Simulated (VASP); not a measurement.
# HfO2 (Fm-3m) in VASP: single point with HSE06

Aim: the single point of HfO2 with HSE06.

Program: VASP 6.6.1. These are calculated values, not measurements. Logs are shortened: lines on timing, memory, paths and dates and some standing lists are left out, and cuts for length are marked.

## Step 1: The cell of the first run

Symmetry: Fm-3m, No. 225, cubic system. Conventional cell: a = 5.098 Å, b = 5.098 Å, c = 5.098 Å, α = 90.00°, β = 90.00°, γ = 90.00°. Hf (site symmetry m-3m) has 8 O at 2.21 Å within 2.9 Å. Within 2.9 Å of O (site symmetry -43m) lie 4 Hf at 2.21 Å and 6 O at 2.55 Å.

## Step 2: Single point, HSE06

File POSCAR:

```
HfO2
1.0
    0.0000000000      2.5488057606      2.5488057606
    2.5488057606      0.0000000000      2.5488057606
    2.5488057606      2.5488057606      0.0000000000
Hf O
1 2
Direct
    0.0000000000      0.0000000000      0.0000000000
    0.2500000000      0.2500000000      0.2500000000
    0.7500000000      0.7500000000      0.7500000000
```

File INCAR.step1:

```
PREC = Accurate
ENCUT = 520
EDIFF = 1E-5
ISMEAR = 0
SIGMA = 0.02
LREAL = False
LASPH = True
NELM = 60
ALGO = Normal
ISIF = 2
LWAVE = True
NBANDS = 18
GGA = PE
```

File INCAR.step2:

```
PREC = Accurate
ENCUT = 520
EDIFF = 1E-7
ISMEAR = 0
SIGMA = 0.02
LREAL = False
LASPH = True
NELM = 60
ALGO = Normal
ISIF = 2
LWAVE = False
LCHARG = True
GGA = PE
LHFCALC = True
HFSCREEN = 0.2079
PRECFOCK = Normal
LELF = True
LVHAR = True
NBANDS = 18
ISTART = 1
```

File KPOINTS:

```
Automatic mesh
0
Gamma
  6 6 6
```

Potentials or basis: VASP PAW PBE potentials, release 64 (Hf_pv, O).

Started as:

```console
> cat potpaw_PBE.64/Hf_pv/POTCAR potpaw_PBE.64/O/POTCAR > POTCAR
> cp INCAR.step1 INCAR
> mpirun -np 1 vasp_std > vasp.out
> cp INCAR.step2 INCAR
> mpirun -np 1 vasp_std > vasp.out
```

OUTCAR:

```text
PREC = Accurate
   ENCUT = 520
   EDIFF = 1E-7
   ISMEAR = 0
   LREAL = False
   LASPH = True
   NELM = 60
   ISIF = 2
   GGA = PE
   LHFCALC = True
   HFSCREEN = 0.2079
   PRECFOCK = Normal
   ISTART = 1

 ion  position               nearest neighbor table
   1  0.000  0.000  0.000-   3 2.21   3 2.21   3 2.21   2 2.21   2 2.21   2 2.21   3 2.21   2 2.21

   2  0.250  0.250  0.250-   1 2.21   1 2.21   1 2.21   1 2.21
   3  0.750  0.750  0.750-   1 2.21   1 2.21   1 2.21   1 2.21

  LATTYP: Found a face centered cubic cell.
 ALAT       =     5.0976115212

  Lattice vectors:

 A1 = (   0.0000000000,   2.5488057606,   2.5488057606)
 A2 = (   2.5488057606,   0.0000000000,   2.5488057606)
 A3 = (   2.5488057606,   2.5488057606,   0.0000000000)

Analysis of symmetry for initial positions (statically):
=====================================================================
 Subroutine PRICEL returns:
 Original cell was already a primitive cell.

 Routine SETGRP: Setting up the symmetry group for a
 face centered cubic supercell.

 Subroutine GETGRP returns: Found 48 space group operations
 (whereof 48 operations were pure point group operations)
 out of a pool of 48 trial point group operations.

The static configuration has the point symmetry O_h .

Analysis of symmetry for dynamics (positions and initial velocities):
=====================================================================
 Subroutine PRICEL returns:
 Original cell was already a primitive cell.

 Routine SETGRP: Setting up the symmetry group for a
 face centered cubic supercell.

 Subroutine GETGRP returns: Found 48 space group operations
 (whereof 48 operations were pure point group operations)
 out of a pool of 48 trial point group operations.

The dynamic configuration has the point symmetry O_h .

 Subroutine INISYM returns: Found 48 space group operations
 (whereof 48 operations are pure point group operations),
 and found     1 'primitive' translations

----------------------------------------------------------------------------------------

                                     Primitive cell

  volume of cell :      33.1162

  direct lattice vectors                    reciprocal lattice vectors
     0.000000000  2.548805761  2.548805761    -0.196170304  0.196170304  0.196170304
     2.548805761  0.000000000  2.548805761     0.196170304 -0.196170304  0.196170304
     2.548805761  2.548805761  0.000000000     0.196170304  0.196170304 -0.196170304

  length of vectors
     3.604555674  3.604555674  3.604555674     0.339776933  0.339776933  0.339776933

  position of ions in fractional coordinates (direct lattice)
     0.000000000  0.000000000  0.000000000
     0.250000000  0.250000000  0.250000000
     0.750000000  0.750000000  0.750000000

  ion indices of the primitive-cell ions
   primitive index   ion index
                 1           1
                 2           2
                 3           3

----------------------------------------------------------------------------------------

 KPOINTS: Automatic mesh

Automatic generation of k-mesh.
 Grid dimensions read from file:
 generate k-points for:    6    6    6

 Generating k-lattice:

  Cartesian coordinates                     Fractional coordinates (reciprocal lattice)
    -0.032695051  0.032695051  0.032695051     0.166666667  0.000000000  0.000000000
     0.032695051 -0.032695051  0.032695051     0.000000000  0.166666667  0.000000000
     0.032695051  0.032695051 -0.032695051     0.000000000  0.000000000  0.166666667

  Length of vectors
     0.056629489  0.056629489  0.056629489

  Shift w.r.t. Gamma in fractional coordinates (k-lattice)
     0.000000000  0.000000000  0.000000000

 Subroutine IBZKPT returns following result:
 ===========================================

 Found     16 irreducible k-points:

 Following reciprocal coordinates:
            Coordinates               Weight
  0.000000  0.000000  0.000000      1.000000
  0.166667  0.000000  0.000000      8.000000
  0.333333  0.000000  0.000000      8.000000
  0.500000  0.000000  0.000000      4.000000
  0.166667  0.166667  0.000000      6.000000
  0.333333  0.166667  0.000000     24.000000
[... 8 lines left out ...]
 -0.333333  0.333333  0.166667     24.000000
 -0.333333  0.500000  0.166667     12.000000
   k-points           NKPTS =     16   k-points in BZ     NKDIM =    216   number of bands    NBANDS=     18
   number of dos      NEDOS =    301   number of ions     NIONS =      3
   total plane-waves  NPLWV =  21952
   dimension x,y,z NGX =    28 NGY =   28 NGZ =   28
   dimension x,y,z NGXF=    56 NGYF=   56 NGZF=   56
   ions per type =               1   2
   NGX,Y,Z   is equivalent  to a cutoff of  12.91, 12.91, 12.91 a.u.
   NGXF,Y,Z  is equivalent  to a cutoff of  25.83, 25.83, 25.83 a.u.
 SYSTEM =  unknown system
   PREC   = accura    normal or accurate (medium, high low for compatibility)
   ISTART =      1    job   : 0-new  1-cont  2-samecut
   ICHARG =      0    charge: 1-file 2-atom 10-const
   ISPIN  =      1    spin polarized calculation?
   LNONCOLLINEAR =      F non collinear calculations
   LSORBIT =      F    spin-orbit coupling
   LASPH  =      T    aspherical Exc in radial PAW
   ENCUT  =  520.0 eV  38.22 Ry    6.18 a.u.   6.70  6.70  6.70*2*pi/ulx,y,z
   NELM   =     60;   NELMIN=  2; NELMDL=  0     # of ELM steps
   EDIFF  = 0.1E-06   stopping-criterion for ELM
   LREAL  =      F    real-space projection
   EDIFFG = 0.1E-05   stopping-criterion for IOM
   NSW    =      0    number of steps for IOM
   IBRION =     -1    ionic relax: 0-MD 1-quasi-New 2-CG
   NFREE  =      0    steps in history (QN), initial steepest desc. (CG)
   ISIF   =      2    stress and relaxation
   ISYM   =      3    0-nonsym 1-usesym 2-fastsym
   POTIM  = 0.5000    time-step for ionic-motion
   TEBEG  =    0.0;   TEEND  =   0.0 temperature during run
   PSTRESS=    0.0 pullay stress
   NELECT =      22.0000    total number of electrons
   NUPDOWN=      -1.0000    fix difference up-down
   EMIN   =  10.00;   EMAX   =-10.00  energy-range for DOS
   EFERMI =   0.00;   METHOD = LEGACY
   ISMEAR =     0;   SIGMA  =   0.02  broadening in eV -4-tet -1-fermi 0-gaus
   EFERMI_NEDOS =   21; number of points for ismear=-14 and -15
   IALGO  =     38    algorithm
   IMIX   =      1    mixing-type and parameters
     AMIX     =   0.40;   BMIX     =  1.00
     AMIX_MAG =   1.60;   BMIX_MAG =  1.00
  volume/ion in A,a.u.               =      11.04        74.49
  Fermi-wavevector in a.u.,A,eV,Ry     =   1.428463  2.699404 27.762776  2.040506
  Thomas-Fermi vector in A             =   2.548522
   LORBIT       =      0    0 simple, 1 ext, 2 COOP (PROOUT), +10 PAW based schemes
   GGA     = PE    functional components
   LHFCALC =     T    Hartree Fock is set to
   PRECFOCK=normal    Normal, Fast or Accurate (Low or Medium for compatibility)
   ENCUT4O =  -1.0   cutoff for four orbital integrals eV
   NKREDX  =     1    reduce k-point grid by
   NKREDY  =     1    reduce k-point grid by
   NKREDZ  =     1    reduce k-point grid by
   AEXX    =    0.2500 exact exchange contribution
   HFSCREEN=    0.2079 screening length (either q_TF or 0.3 A-1)
   HFSCREENC=   0.2079 screening length for correlation (either q_TF or 0.3 A-1)
   ENCUTFOCK=  -1.0 apply spherical cutoff to Coloumb kernel
   IVDW    =     0    specifies the selected vdW correction
   LEPSILON=     F    determine dielectric tensor
   LRPA    =     F    only Hartree local field effects (RPA)
 non-spin polarized calculation
 Gauss-broadening in eV      SIGMA  =   0.02
  energy-cutoff  :      520.00
  volume of cell :       33.12
 maximum number of plane-waves:       911
  NGX = 24; NGY = 24; NGZ = 24

 number of electron      21.9999992 magnetization

 Free energy of the ion-electron system (eV)
  ---------------------------------------------------
  ext. energy  EPLUGINS =         0.00000000
  ---------------------------------------------------
  free energy    TOTEN  =       -36.22337740 eV

  energy without entropy =      -36.22337740  energy(sigma->0) =      -36.22337740

 E-fermi :   3.1876     XC(G=0):  -9.6286

 val. band max:        3.1040406656   @ k =   0.5000   0.5000   0.0000
 cond. band min:       8.3951939893   @ k =   0.5000   0.5000   0.0000
 fundamental gap:      5.2911533237
 Fermi energy:         3.1876170588

 k-point     1 :       0.0000    0.0000    0.0000
  band No.  band energies     occupation
      1     -28.1887      2.00000
      2     -28.1887      2.00000
      3     -28.1887      2.00000
      4     -17.2437      2.00000
      5     -14.1270      2.00000
      6      -2.5735      2.00000
[... 10 lines left out ...]
     17      15.2518      0.00000
     18      18.5844      0.00000

 k-point     2 :       0.1667    0.0000    0.0000
  band No.  band energies     occupation
      1     -28.3163      2.00000
      2     -28.2031      2.00000
      3     -28.2031      2.00000
      4     -16.8723      2.00000
      5     -14.4120      2.00000
      6      -2.2981      2.00000
[... 10 lines left out ...]
     17      14.7796      0.00000
     18      18.1445      0.00000

 k-point     3 :       0.3333    0.0000    0.0000
  band No.  band energies     occupation
      1     -28.5558      2.00000
      2     -28.2317      2.00000
      3     -28.2317      2.00000
      4     -16.1897      2.00000
      5     -14.8088      2.00000
      6      -1.7236      2.00000
[... 10 lines left out ...]
     17      14.3368      0.00000
     18      16.9927      0.00000

 k-point     4 :       0.5000    0.0000    0.0000
  band No.  band energies     occupation
      1     -28.6687      2.00000
      2     -28.2459      2.00000
      3     -28.2459      2.00000
      4     -15.9725      2.00000
      5     -14.8288      2.00000
      6      -1.4368      2.00000
[... 207 lines left out ...]
      4     -15.5605      2.00000
      5     -15.1467      2.00000
      6      -2.1405      2.00000
[... 10 lines left out ...]
     17      15.7259      0.00000
     18      18.4075      0.00000

 k-point    15 :      -0.3333    0.3333    0.1667
  band No.  band energies     occupation
      1     -28.5646      2.00000
      2     -28.4504      2.00000
      3     -28.2988      2.00000
      4     -15.4100      2.00000
      5     -15.1223      2.00000
      6      -2.1296      2.00000
[... 10 lines left out ...]
     17      16.5850      0.00000
     18      18.4551      0.00000

 k-point    16 :      -0.3333    0.5000    0.1667
  band No.  band energies     occupation
      1     -28.6065      2.00000
      2     -28.4233      2.00000
      3     -28.3297      2.00000
      4     -15.3309      2.00000
      5     -15.1068      2.00000
      6      -3.1035      2.00000
[... 10 lines left out ...]
     17      17.8513      0.00000
     18      18.5811      0.00000

------------------------ aborting loop because EDIFF is reached ----------------------------------------

  FORCE on cell =-STRESS in cart. coord.  units (eV):
  Direction    XX          YY          ZZ          XY          YZ          ZX
  --------------------------------------------------------------------------------------
  -------------------------------------------------------------------------------------
  Total       -2.2586870     -2.2586870     -2.2586870      0.0000000      0.0000000     -0.0000000
  in kB     -109.2764112   -109.2764112   -109.2764112      0.0000000      0.0000000     -0.0000000
  external PRESSURE =    -109.2764112 kB  Pullay stress =       0.0000000 kB

 VOLUME and BASIS-vectors are now :
 -----------------------------------------------------------------------------
  energy-cutoff  :      520.00
  volume of cell :       33.12
      direct lattice vectors                 reciprocal lattice vectors
     0.000000000  2.548805761  2.548805761    -0.196170304  0.196170304  0.196170304
     2.548805761  0.000000000  2.548805761     0.196170304 -0.196170304  0.196170304
     2.548805761  2.548805761  0.000000000     0.196170304  0.196170304 -0.196170304

 POSITION                                       TOTAL-FORCE (eV/Angst)
 -----------------------------------------------------------------------------------
      0.00000      0.00000      0.00000        -0.000000     -0.000000      0.000000
      1.27440      1.27440      1.27440         0.000000      0.000000      0.000000
      3.82321      3.82321      3.82321        -0.000000     -0.000000     -0.000000
 -----------------------------------------------------------------------------------
    total drift:                               -0.000000     -0.000000     -0.000000

  FREE ENERGIE OF THE ION-ELECTRON SYSTEM (eV)
  ---------------------------------------------------
  free  energy   TOTEN  =       -36.2233773989 eV

  energy  without entropy=      -36.2233773989  energy(sigma->0) =      -36.22337740
```

It took 73 min on 1 thread of AMD EPYC 7R13 (Zen 3), shared host; peak memory 0.25 GiB.

What came out:

```
Free energy            : -36.2234 eV
Pressure               : -10.9 GPa
Band gap on the k mesh : 5.29 eV
```

Levels at points of the mesh, in eV from the valence-band top:
```tsv
k point	band 7	band 8	band 9	band 10	band 11	band 12	band 13	band 14	band 15	band 16
(0.00, 0.00, 0.00)	-5.68	-5.68	-0.66	-0.66	-0.66	5.42	5.42	7.27	12.15	12.15
(0.50, 0.00, 0.00)	-4.54	-3.27	-2.91	-2.00	-2.00	6.17	6.17	8.50	10.63	11.06
(0.50, 0.50, 0.00)	-3.75	-3.75	-1.62	-1.62	0.00	5.29	7.16	8.13	9.73	9.73
```

Caveat: the cell stands under tension; the PAW data sets were made with another functional, which shifts forces and pressure a little; spin-orbit coupling is left out, which moves the levels of the heavy elements. A k mesh can miss the band edges.
